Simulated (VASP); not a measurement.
# BN (Pnma) in VASP: single point with r2SCAN

Aim: the single point of BN with r2SCAN.

Everything below comes from runs of VASP 6.6.1. Logs are shortened: lines on timing, memory, paths and dates and some standing lists are left out, and cuts for length are marked.

## 1. The cell of the first run

The structure is orthorhombic, space group Pnma (No. 62). The conventional cell has a = 4.880 Å, b = 2.591 Å, c = 4.292 Å, α = 90.00°, β = 90.00°, γ = 90.00°. N (site symmetry m) has 4 B at 1.51 to 1.65 Å within 2.0 Å. B (site symmetry m) has 4 N at 1.51 to 1.65 Å within 2.0 Å.

## 2. Single point, r2SCAN

POSCAR reads:

```
BN
1.0
    4.8800890000      0.0000000000      0.0000000000
    0.0000000000      2.5914640000      0.0000000000
    0.0000000000      0.0000000000      4.2920490000
N B
4 4
Direct
    0.3211300000      0.7500000000      0.1064860000
    0.6788700000      0.2500000000      0.8935140000
    0.1788700000      0.2500000000      0.6064860000
    0.8211300000      0.7500000000      0.3935140000
    0.3404130000      0.2500000000      0.9070960000
    0.1595870000      0.7500000000      0.4070960000
    0.8404130000      0.2500000000      0.5929040000
    0.6595870000      0.7500000000      0.0929040000
```

INCAR.step1 reads:

```
ALGO = Normal
EDIFF = 1E-5
ENCUT = 660
GGA = PE
GGA_COMPAT = False
ISMEAR = -1
LASPH = True
LCHARG = False
LREAL = False
LWAVE = True
NBANDS = 26
NELM = 120
PREC = Accurate
SIGMA = 0.05
```

INCAR.step2 reads:

```
ALGO = Normal
EDIFF = 1E-6
ENCUT = 660
GGA_COMPAT = False
ISIF = 2
ISMEAR = -1
ISTART = 1
LASPH = True
LCHARG = False
LMIXTAU = True
LREAL = False
LWAVE = False
METAGGA = R2SCAN
NBANDS = 26
NELM = 120
PREC = Accurate
SIGMA = 0.05
```

KPOINTS reads:

```
k-points
0
Gamma
  6 10 6
```

Potentials or basis: VASP PAW PBE potentials, release 64 (N, B).

On the command line:

```bash
cat potpaw_PBE.64/N/POTCAR potpaw_PBE.64/B/POTCAR > POTCAR
cp INCAR.step1 INCAR
mpirun -np 1 vasp_std > vasp.out
cp INCAR.step2 INCAR
mpirun -np 1 vasp_std > vasp.out
```

OUTCAR:

```text
EDIFF = 1E-6
   ENCUT = 660
   ISIF = 2
   ISMEAR = -1
   ISTART = 1
   LASPH = True
   LREAL = False
   METAGGA = R2SCAN
   NELM = 120
   PREC = Accurate

 ion  position               nearest neighbor table
   1  0.321  0.750  0.106-   6 1.51   5 1.56   5 1.56   8 1.65
   2  0.679  0.250  0.894-   7 1.51   8 1.56   8 1.56   5 1.65
   3  0.179  0.250  0.606-   5 1.51   6 1.56   6 1.56   7 1.65
   4  0.821  0.750  0.394-   8 1.51   7 1.56   7 1.56   6 1.65
   5  0.340  0.250  0.907-   3 1.51   1 1.56   1 1.56   2 1.65
   6  0.160  0.750  0.407-   1 1.51   3 1.56   3 1.56   4 1.65
   7  0.840  0.250  0.593-   2 1.51   4 1.56   4 1.56   3 1.65
   8  0.660  0.750  0.093-   4 1.51   2 1.56   2 1.56   1 1.65

  LATTYP: Found a simple orthorhombic cell.
 ALAT       =     2.5914640000
 B/A-ratio  =     1.6562255929
 C/A-ratio  =     1.8831398005

  Lattice vectors:

 A1 = (   0.0000000000,   2.5914640000,   0.0000000000)
 A2 = (   0.0000000000,   0.0000000000,   4.2920490000)
 A3 = (   4.8800890000,   0.0000000000,   0.0000000000)

Analysis of symmetry for initial positions (statically):
=====================================================================
 Subroutine PRICEL returns:
 Original cell was already a primitive cell.

 Routine SETGRP: Setting up the symmetry group for a
 simple orthorhombic supercell.

 Subroutine GETGRP returns: Found  8 space group operations
 (whereof  2 operations were pure point group operations)
 out of a pool of  8 trial point group operations.

The static configuration has the point symmetry S_2 .
 The point group associated with its full space group is D_2h.

Analysis of symmetry for dynamics (positions and initial velocities):
=====================================================================
 Subroutine PRICEL returns:
 Original cell was already a primitive cell.

 Routine SETGRP: Setting up the symmetry group for a
 simple orthorhombic supercell.

 Subroutine GETGRP returns: Found  8 space group operations
 (whereof  2 operations were pure point group operations)
 out of a pool of  8 trial point group operations.

The dynamic configuration has the point symmetry S_2 .
 The point group associated with its full space group is D_2h.

 Subroutine INISYM returns: Found  8 space group operations
 (whereof  2 operations are pure point group operations),
 and found     1 'primitive' translations

----------------------------------------------------------------------------------------

[... 110 lines left out ...]
   ISIF   =      2    stress and relaxation
   ISYM   =      2    0-nonsym 1-usesym 2-fastsym
   POTIM  = 0.5000    time-step for ionic-motion
   TEBEG  =    0.0;   TEEND  =   0.0 temperature during run
   PSTRESS=    0.0 pullay stress
   NELECT =      32.0000    total number of electrons
   NUPDOWN=      -1.0000    fix difference up-down
   EMIN   =  10.00;   EMAX   =-10.00  energy-range for DOS
   EFERMI =   0.00;   METHOD = LEGACY
   ISMEAR =    -1;   SIGMA  =   0.05  broadening in eV -4-tet -1-fermi 0-gaus
   EFERMI_NEDOS =   21; number of points for ismear=-14 and -15
   IALGO  =     38    algorithm
   IMIX   =      4    mixing-type and parameters
     AMIX     =   0.40;   BMIX     =  1.00
     AMIX_MAG =   1.60;   BMIX_MAG =  1.00
  volume/ion in A,a.u.               =       6.78        45.79
  Fermi-wavevector in a.u.,A,eV,Ry     =   1.372711  2.594047 25.637923  1.884334
  Thomas-Fermi vector in A             =   2.498293
   LORBIT       =      0    0 simple, 1 ext, 2 COOP (PROOUT), +10 PAW based schemes
   METAGGA = R2SCAN    functional components
   LHFCALC =     F    Hartree Fock is set to
   AEXX    =    0.0000 exact exchange contribution
   IVDW    =     0    specifies the selected vdW correction
   LEPSILON=     F    determine dielectric tensor
   LRPA    =     F    only Hartree local field effects (RPA)
 non-spin polarized calculation
  energy-cutoff  :      660.00
  volume of cell :       54.28
 maximum number of plane-waves:      2112
 NGX is ok and might be reduce to    42

 number of electron      32.0000005 magnetization

 Free energy of the ion-electron system (eV)
  ---------------------------------------------------
  ext. energy  EPLUGINS =         0.00000000
  ---------------------------------------------------
  free energy    TOTEN  =       -74.94917152 eV

  energy without entropy =      -74.94917152  energy(sigma->0) =      -74.94917152

 E-fermi :   6.4605     XC(G=0): -12.6127

 val. band max:        5.4378053453   @ k =   0.0000   0.0000   0.0000
 cond. band min:      11.6166545162   @ k =   0.3333   0.0000   0.3333
 fundamental gap:      6.1788491708
 Fermi energy:         6.4605024931

 k-point     1 :       0.0000    0.0000    0.0000
  band No.  band energies     occupation
      1     -15.2554      2.00000
      2     -12.5812      2.00000
      3     -11.5857      2.00000
      4      -9.7578      2.00000
      5      -3.7794      2.00000
      6      -3.1231      2.00000
[... 685 lines left out ...]
     25      19.8750      0.00000
     26      19.8750      0.00000

 [... further k-points ...]

------------------------ aborting loop because EDIFF is reached ----------------------------------------

  FORCE on cell =-STRESS in cart. coord.  units (eV):
  Direction    XX          YY          ZZ          XY          YZ          ZX
  --------------------------------------------------------------------------------------
  -------------------------------------------------------------------------------------
  Total       -1.1555272     -1.3490546     -1.4054873      0.0000000     -0.0000000      0.0000000
  in kB      -34.1077583    -39.8201161    -41.4858431      0.0000000     -0.0000000      0.0000000
  external PRESSURE =     -38.4712392 kB  Pullay stress =       0.0000000 kB

 VOLUME and BASIS-vectors are now :
 -----------------------------------------------------------------------------
  energy-cutoff  :      660.00
  volume of cell :       54.28
      direct lattice vectors                 reciprocal lattice vectors
     4.880089000  0.000000000  0.000000000     0.204914296  0.000000000  0.000000000
     0.000000000  2.591464000  0.000000000     0.000000000  0.385882266  0.000000000
     0.000000000  0.000000000  4.292049000     0.000000000  0.000000000  0.232988952

 POSITION                                       TOTAL-FORCE (eV/Angst)
 -----------------------------------------------------------------------------------
      1.56714      1.94360      0.45704        -0.066722     -0.000000      0.067322
      3.31295      0.64787      3.83501         0.066722     -0.000000     -0.067322
      0.87290      0.64787      2.60307         0.066722      0.000000      0.067322
      4.00719      1.94360      1.68898        -0.066722     -0.000000     -0.067322
      1.66125      0.64787      3.89330        -0.093140     -0.000000      0.010898
      0.77880      1.94360      1.74728         0.093140     -0.000000      0.010898
      4.10129      0.64787      2.54477        -0.093140      0.000000     -0.010898
      3.21884      1.94360      0.39875         0.093140     -0.000000     -0.010898
 -----------------------------------------------------------------------------------
    total drift:                               -0.000000     -0.000000     -0.000000

  FREE ENERGIE OF THE ION-ELECTRON SYSTEM (eV)
  ---------------------------------------------------
  free  energy   TOTEN  =       -74.9491715164 eV

  energy  without entropy=      -74.9491715163  energy(sigma->0) =      -74.94917152
```

OUTCAR.step1:

```text
EDIFF = 1E-5
   ENCUT = 660
   GGA = PE
   ISMEAR = -1
   LASPH = True
   LREAL = False
[... 943 lines left out ...]
      0.77880      1.94360      1.74728         0.008804      0.000000      0.001466
      4.10129      0.64787      2.54477        -0.008804      0.000000     -0.001466
      3.21884      1.94360      0.39875         0.008804      0.000000     -0.001466
 -----------------------------------------------------------------------------------
    total drift:                               -0.000000     -0.000000     -0.000000

  FREE ENERGIE OF THE ION-ELECTRON SYSTEM (eV)
  ---------------------------------------------------
  free  energy   TOTEN  =       -68.2683067240 eV

  energy  without entropy=      -68.2683067240  energy(sigma->0) =      -68.26830672
```

Run time: 13 min. Hardware: 1 thread of Oxide Virtual Turin-like, shared host; peak memory 0.25 GiB.

Results:

```yaml
Free_energy: -74.9492 eV
Pressure: -3.8 GPa
Largest_force: 0.095 eV/Å
Band_gap_on_the_k_mesh: 6.18 eV (least direct gap 6.83 eV)
```

Forces on the atoms (eV/Å):
```
N   -0.067  0.000  0.067
N    0.067  0.000 -0.067
N    0.067  0.000  0.067
N   -0.067  0.000 -0.067
B   -0.093  0.000  0.011
B    0.093  0.000  0.011
B   -0.093  0.000 -0.011
B    0.093  0.000 -0.011
```

Caveat: the cell stands under tension; the PAW data sets were made with another functional, which shifts forces and pressure a little.
